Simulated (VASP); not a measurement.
# GaAs in VASP: single point with PBE

Aim: the single point of GaAs with PBE.

Everything below comes from runs of VASP 6.6.1. Logs are shortened: lines on timing, memory, paths and dates and some standing lists are left out, and cuts for length are marked.

### Step 1. The cell of the first run

The cell holds a slab with vacuum, 6 atoms: a = 4.062 Å, b = 5.745 Å, c = 20.062 Å, α = 90.00°, β = 90.00°, γ = 90.00°.

### Step 2. Single point, PBE

POSCAR reads:

```
GaAs
1.0
    4.0620561020      0.0000000000      0.0000000000
    0.0000000000      5.7446148306      0.0000000000
    0.0000000000      0.0000000000     20.0621000000
Ga As
3 3
Direct
    0.2500000000      0.1250000000      0.3987629385
    0.7500000000      0.6250000000      0.5000000000
    0.2500000000      0.1250000000      0.6012370615
    0.7500000000      0.8750000000      0.3987629385
    0.2500000000      0.3750000000      0.5000000000
    0.7500000000      0.8750000000      0.6012370615
```

INCAR.step1 reads:

```
SYSTEM = GaAs
PREC = Accurate ; ENCUT = 520
EDIFF = 1E-6 ; ISMEAR = -1
SIGMA = 0.02 ; LREAL = .FALSE.
LASPH = .TRUE. ; NELM = 60
ALGO = Normal ; ISIF = 2
LWAVE = .FALSE. ; LCHARG = .TRUE.
LDIPOL = .TRUE. ; IDIPOL = 3
DIPOL = 0.5 0.5 0.500 ; GGA = PE
NBANDS = 36
```

KPOINTS.step1 reads:

```
regular mesh
0
G
  8 5 1
  0 0 0
```

INCAR.step2 reads:

```
SYSTEM = GaAs
PREC = Accurate ; ENCUT = 520
EDIFF = 1E-6 ; ISMEAR = -5
SIGMA = 0.02 ; LREAL = .FALSE.
LASPH = .TRUE. ; NELM = 60
ALGO = Normal ; ISIF = 2
LWAVE = .FALSE. ; LCHARG = .FALSE.
LDIPOL = .TRUE. ; IDIPOL = 3
DIPOL = 0.5 0.5 0.500 ; GGA = PE
LORBIT = 11 ; NBANDS = 36
NEDOS = 2001 ; ICHARG = 11
```

KPOINTS.step2 reads:

```
regular mesh
0
G
  12 8 1
  0 0 0
```

Potentials or basis: VASP PAW PBE potentials, release 64 (Ga_d, As).

On the command line:

```console
> cat potpaw_PBE.64/Ga_d/POTCAR potpaw_PBE.64/As/POTCAR > POTCAR
> cp INCAR.step1 INCAR
> cp KPOINTS.step1 KPOINTS
> mpirun -np 1 vasp_std > vasp.out
> cp INCAR.step2 INCAR
> cp KPOINTS.step2 KPOINTS
> mpirun -np 1 vasp_std > vasp.out
```

OUTCAR:

```text
SYSTEM = GaAs
   PREC = Accurate
   ENCUT = 520
   EDIFF = 1E-6
   ISMEAR = -5
   LREAL = .FALSE.
   LASPH = .TRUE.
   NELM = 60
   ISIF = 2
   GGA = PE
   LORBIT = 11
   ICHARG = 11

 ion  position               nearest neighbor table
   1  0.250  0.125  0.399-   4 2.49   4 2.49   5 2.49
   2  0.750  0.625  0.500-   5 2.49   5 2.49   6 2.49   4 2.49
   3  0.250  0.125  0.601-   6 2.49   6 2.49   5 2.49
   4  0.750  0.875  0.399-   1 2.49   1 2.49   2 2.49
   5  0.250  0.375  0.500-   2 2.49   2 2.49   3 2.49   1 2.49
   6  0.750  0.875  0.601-   3 2.49   3 2.49   2 2.49

  LATTYP: Found a simple orthorhombic cell.
 ALAT       =     4.0620561020
 B/A-ratio  =     1.4142135624
 C/A-ratio  =     4.9389027370

  Lattice vectors:

 A1 = (   4.0620561020,   0.0000000000,   0.0000000000)
 A2 = (   0.0000000000,   5.7446148306,   0.0000000000)
 A3 = (   0.0000000000,   0.0000000000,  20.0621000000)

Analysis of symmetry for initial positions (statically):
=====================================================================
 Subroutine PRICEL returns:
 Original cell was already a primitive cell.

 Routine SETGRP: Setting up the symmetry group for a
 simple orthorhombic supercell.

 Subroutine GETGRP returns: Found  4 space group operations
 (whereof  2 operations were pure point group operations)
 out of a pool of  8 trial point group operations.

The static configuration has the point symmetry C_1h.
 The point group associated with its full space group is C_2v.

Analysis of symmetry for dynamics (positions and initial velocities):
=====================================================================
 Subroutine PRICEL returns:
 Original cell was already a primitive cell.

 Routine SETGRP: Setting up the symmetry group for a
 simple orthorhombic supercell.

 Subroutine GETGRP returns: Found  4 space group operations
 (whereof  2 operations were pure point group operations)
 out of a pool of  8 trial point group operations.

The dynamic configuration has the point symmetry C_1h.
 The point group associated with its full space group is C_2v.

 Subroutine INISYM returns: Found  4 space group operations
 (whereof  2 operations are pure point group operations),
 and found     1 'primitive' translations

----------------------------------------------------------------------------------------

                                     Primitive cell

  volume of cell :     468.1481

  direct lattice vectors                    reciprocal lattice vectors
     4.062056102  0.000000000  0.000000000     0.246180746  0.000000000  0.000000000
     0.000000000  5.744614831  0.000000000     0.000000000  0.174076075  0.000000000
     0.000000000  0.000000000 20.062100000     0.000000000  0.000000000  0.049845231

  length of vectors
     4.062056102  5.744614831 20.062100000     0.246180746  0.174076075  0.049845231

  position of ions in fractional coordinates (direct lattice)
     0.250000000  0.125000000  0.398762938
     0.750000000  0.625000000  0.500000000
     0.250000000  0.125000000  0.601237062
     0.750000000  0.875000000  0.398762938
     0.250000000  0.375000000  0.500000000
     0.750000000  0.875000000  0.601237062

  ion indices of the primitive-cell ions
   primitive index   ion index
                 1           1
                 2           2
                 3           3
                 4           4
                 5           5
                 6           6

----------------------------------------------------------------------------------------

 KPOINTS: regular mesh

Automatic generation of k-mesh.
 Grid dimensions read from file:
 generate k-points for:   12    8    1

 Generating k-lattice:

  Cartesian coordinates                     Fractional coordinates (reciprocal lattice)
     0.020515062  0.000000000  0.000000000     0.083333333  0.000000000  0.000000000
     0.000000000  0.021759509  0.000000000     0.000000000  0.125000000  0.000000000
     0.000000000  0.000000000  0.049845231     0.000000000  0.000000000  1.000000000

  Length of vectors
     0.020515062  0.021759509  0.049845231

  Shift w.r.t. Gamma in fractional coordinates (k-lattice)
     0.000000000  0.000000000  0.000000000

 TETIRR: Found    288 inequivalent tetrahedra from      576

 Subroutine IBZKPT returns following result:
 ===========================================

 Found     35 irreducible k-points:

 Following reciprocal coordinates:
            Coordinates               Weight
  0.000000  0.000000  0.000000      1.000000
  0.083333  0.000000  0.000000      2.000000
  0.166667  0.000000  0.000000      2.000000
  0.250000  0.000000  0.000000      2.000000
  0.333333  0.000000  0.000000      2.000000
  0.416667  0.000000  0.000000      2.000000
[... 16 lines left out ...]
  0.083333  0.375000  0.000000      4.000000
  0.166667  0.375000  0.000000      4.000000
 [... further k-points ...]
   k-points           NKPTS =     35   k-points in BZ     NKDIM =     35   number of bands    NBANDS=     36
   number of dos      NEDOS =   2001   number of ions     NIONS =      6
   total plane-waves  NPLWV = 216000
   dimension x,y,z NGX =    30 NGY =   48 NGZ =  150
   dimension x,y,z NGXF=    60 NGYF=   96 NGZF=  300
   ions per type =               3   3
   NGX,Y,Z   is equivalent  to a cutoff of  12.28, 13.89, 12.43 a.u.
   NGXF,Y,Z  is equivalent  to a cutoff of  24.56, 27.78, 24.86 a.u.
 SYSTEM =  GaAs
   PREC   = accura    normal or accurate (medium, high low for compatibility)
   ISTART =      0    job   : 0-new  1-cont  2-samecut
   ICHARG =     11    charge: 1-file 2-atom 10-const
   ISPIN  =      1    spin polarized calculation?
   LNONCOLLINEAR =      F non collinear calculations
   LSORBIT =      F    spin-orbit coupling
   LASPH  =      T    aspherical Exc in radial PAW
   ENCUT  =  520.0 eV  38.22 Ry    6.18 a.u.   7.55 10.68 37.30*2*pi/ulx,y,z
   NELM   =     60;   NELMIN=  2; NELMDL=  0     # of ELM steps
   EDIFF  = 0.1E-05   stopping-criterion for ELM
   LREAL  =      F    real-space projection
   EDIFFG = 0.1E-04   stopping-criterion for IOM
   NSW    =      0    number of steps for IOM
   IBRION =     -1    ionic relax: 0-MD 1-quasi-New 2-CG
   NFREE  =      0    steps in history (QN), initial steepest desc. (CG)
   ISIF   =      2    stress and relaxation
   ISYM   =      2    0-nonsym 1-usesym 2-fastsym
   POTIM  = 0.5000    time-step for ionic-motion
   TEBEG  =    0.0;   TEEND  =   0.0 temperature during run
   PSTRESS=    0.0 pullay stress
   NELECT =      54.0000    total number of electrons
   NUPDOWN=      -1.0000    fix difference up-down
   EMIN   =  10.00;   EMAX   =-10.00  energy-range for DOS
   EFERMI =   0.00;   METHOD = LEGACY
   ISMEAR =    -5;   SIGMA  =   0.02  broadening in eV -4-tet -1-fermi 0-gaus
   EFERMI_NEDOS =   21; number of points for ismear=-14 and -15
   IALGO  =     38    algorithm
   IMIX   =      4    mixing-type and parameters
     AMIX     =   0.40;   BMIX     =  1.00
     AMIX_MAG =   1.60;   BMIX_MAG =  1.00
  volume/ion in A,a.u.               =      78.02       526.54
  Fermi-wavevector in a.u.,A,eV,Ry     =   0.796914  1.505950  8.640687  0.635073
  Thomas-Fermi vector in A             =   1.903530
   LORBIT       =     11    0 simple, 1 ext, 2 COOP (PROOUT), +10 PAW based schemes
   GGA     = PE    functional components
   LHFCALC =     F    Hartree Fock is set to
   AEXX    =    0.0000 exact exchange contribution
   IVDW    =     0    specifies the selected vdW correction
   LEPSILON=     F    determine dielectric tensor
   LRPA    =     F    only Hartree local field effects (RPA)
 non-spin polarized calculation
 Fermi weights with tetrahedron method with Bloechl corrections
  energy-cutoff  :      520.00
  volume of cell :      468.15
 maximum number of plane-waves:     12651

 number of electron      54.0000041 magnetization

 dipolmoment           0.000000      0.000000     -0.000000 electrons x Angstroem

 Free energy of the ion-electron system (eV)
  ---------------------------------------------------
  ext. energy  EPLUGINS =         0.00000000
  ---------------------------------------------------
  free energy    TOTEN  =       -21.81354520 eV

  energy without entropy =      -21.81354520  energy(sigma->0) =      -21.81354520

 E-fermi :  -2.2299     XC(G=0):  -3.6236

 val. band max:       -2.2251071720   @ k =   0.5000   0.1250   0.0000
 cond. band min:      -2.2360385082   @ k =   0.4167   0.3750   0.0000
 fundamental gap:     -0.0109313362
 Fermi energy:        -2.2298869116

 k-point     1 :       0.0000    0.0000    0.0000
  band No.  band energies     occupation
      1     -17.2003      2.00000
      2     -17.1666      2.00000
      3     -17.1618      2.00000
      4     -17.1530      2.00000
      5     -17.1099      2.00000
      6     -17.1082      2.00000
[... 28 lines left out ...]
     35       2.3256      0.00000
     36       2.4258      0.00000

 k-point     2 :       0.0833    0.0000    0.0000
  band No.  band energies     occupation
      1     -17.2003      2.00000
      2     -17.1659      2.00000
      3     -17.1612      2.00000
      4     -17.1529      2.00000
      5     -17.1124      2.00000
      6     -17.1112      2.00000
[... 28 lines left out ...]
     35       2.3415      0.00000
     36       2.4962      0.00000

 k-point     3 :       0.1667    0.0000    0.0000
  band No.  band energies     occupation
      1     -17.2003      2.00000
      2     -17.1640      2.00000
      3     -17.1596      2.00000
      4     -17.1528      2.00000
      5     -17.1188      2.00000
      6     -17.1183      2.00000
[... 28 lines left out ...]
     35       2.3542      0.00000
     36       2.5754      0.00000

 k-point     4 :       0.2500    0.0000    0.0000
  band No.  band energies     occupation
      1     -17.2007      2.00000
      2     -17.1611      2.00000
      3     -17.1577      2.00000
      4     -17.1529      2.00000
      5     -17.1271      2.00000
      6     -17.1262      2.00000
[... 28 lines left out ...]
     35       2.5362      0.00000
     36       2.9042      0.00000

 k-point     5 :       0.3333    0.0000    0.0000
  band No.  band energies     occupation
      1     -17.2013      2.00000
      2     -17.1577      2.00000
      3     -17.1561      2.00000
      4     -17.1536      2.00000
      5     -17.1356      2.00000
      6     -17.1324      2.00000
[... 655 lines left out ...]
 k-point    22 :       0.0000    0.3750    0.0000
  band No.  band energies     occupation
      1     -17.1983      2.00000
      2     -17.1672      2.00000
      3     -17.1636      2.00000
      4     -17.1508      2.00000
      5     -17.1097      2.00000
      6     -17.1087      2.00000
[... 28 lines left out ...]
     35       2.7767      0.00000
     36       2.9778      0.00000

 k-point    23 :       0.0833    0.3750    0.0000
  band No.  band energies     occupation
      1     -17.1983      2.00000
      2     -17.1664      2.00000
      3     -17.1629      2.00000
      4     -17.1508      2.00000
      5     -17.1123      2.00000
      6     -17.1112      2.00000
[... 28 lines left out ...]
     35       2.7556      0.00000
     36       2.8189      0.00000

 k-point    24 :       0.1667    0.3750    0.0000
  band No.  band energies     occupation
      1     -17.1982      2.00000
      2     -17.1642      2.00000
      3     -17.1613      2.00000
      4     -17.1507      2.00000
      5     -17.1189      2.00000
      6     -17.1176      2.00000
[... 28 lines left out ...]
     35       2.7020      0.00000
     36       3.0056      0.00000

 [... further k-points ...]

------------------------ aborting loop because EDIFF is reached ----------------------------------------

 vacuum level on the upper side and lower side of the slab       (xc-potential included)        -0.092        -0.092

  FORCE on cell =-STRESS in cart. coord.  units (eV):
  Direction    XX          YY          ZZ          XY          YZ          ZX
  --------------------------------------------------------------------------------------
  -------------------------------------------------------------------------------------
  Total       -1.8236637     -2.1160288      2.2505635      0.0000000      0.0000000      0.0000000
  in kB       -6.2412576     -7.2418401      7.7022681      0.0000000      0.0000000      0.0000000
  external PRESSURE =      -1.9269432 kB  Pullay stress =       0.0000000 kB

 VOLUME and BASIS-vectors are now :
 -----------------------------------------------------------------------------
  energy-cutoff  :      520.00
  volume of cell :      468.15
      direct lattice vectors                 reciprocal lattice vectors
     4.062056102  0.000000000  0.000000000     0.246180746  0.000000000  0.000000000
     0.000000000  5.744614831  0.000000000     0.000000000  0.174076075  0.000000000
     0.000000000  0.000000000 20.062100000     0.000000000  0.000000000  0.049845231

 POSITION                                       TOTAL-FORCE (eV/Angst)
 -----------------------------------------------------------------------------------
      1.01551      0.71808      8.00002        -0.000000     -1.039640      0.715406
      3.04654      3.59038     10.03105        -0.000000      0.531628      0.000000
      1.01551      0.71808     12.06208        -0.000000     -1.039640     -0.715406
      3.04654      5.02654      8.00002        -0.000000      0.384565     -1.206592
      1.01551      2.15423     10.03105        -0.000000      0.778522      0.000000
      3.04654      5.02654     12.06208         0.000000      0.384565      1.206592
 -----------------------------------------------------------------------------------
    total drift:                                0.000000     -0.001320     -0.000000

  FREE ENERGIE OF THE ION-ELECTRON SYSTEM (eV)
  ---------------------------------------------------
  free  energy   TOTEN  =       -21.8135451979 eV

  energy  without entropy=      -21.8135451979  energy(sigma->0) =      -21.81354520

 vacuum level on the upper side and lower side of the slab         2.428         2.428

 total charge

# of ion       s       p       d       tot
------------------------------------------
    1        0.968   0.609   9.966  11.543
    2        0.906   0.730   9.981  11.618
    3        0.968   0.609   9.966  11.543
    4        1.250   1.469   0.021   2.740
    5        1.241   1.517   0.030   2.788
    6        1.250   1.469   0.021   2.740
--------------------------------------------------
tot          6.583   6.404  29.986  42.972
```

Run time: 19 min. Hardware: 1 thread of AMD EPYC 7R13, shared host; peak memory 0.74 GiB.

Results:

```
Valence electrons inside the program's atomic spheres : Ga 11.54, 11.62 (each value once); As 2.74, 2.79 (each value once)
```

Levels at points of the mesh, in eV from the Fermi level:
| k point | band 25 | band 26 | band 27 | band 28 | band 29 | band 30 |
| --- | --- | --- | --- | --- | --- | --- |
| (0.00, 0.00, 0.00) | -0.90 | -0.56 | -0.21 | 0.27 | 1.75 | 1.98 |
| (0.50, 0.00, 0.00) | -2.08 | -0.99 | 0.00 | 0.09 | 1.03 | 2.36 |
| (0.00, 0.50, 0.00) | -0.84 | -0.84 | -0.21 | 0.17 | 0.73 | 2.46 |
| (0.50, 0.50, 0.00) | -2.11 | -0.99 | -0.35 | 0.06 | 1.34 | 2.91 |

Caveat: tetrahedron occupations give inexact forces and stress in metals.
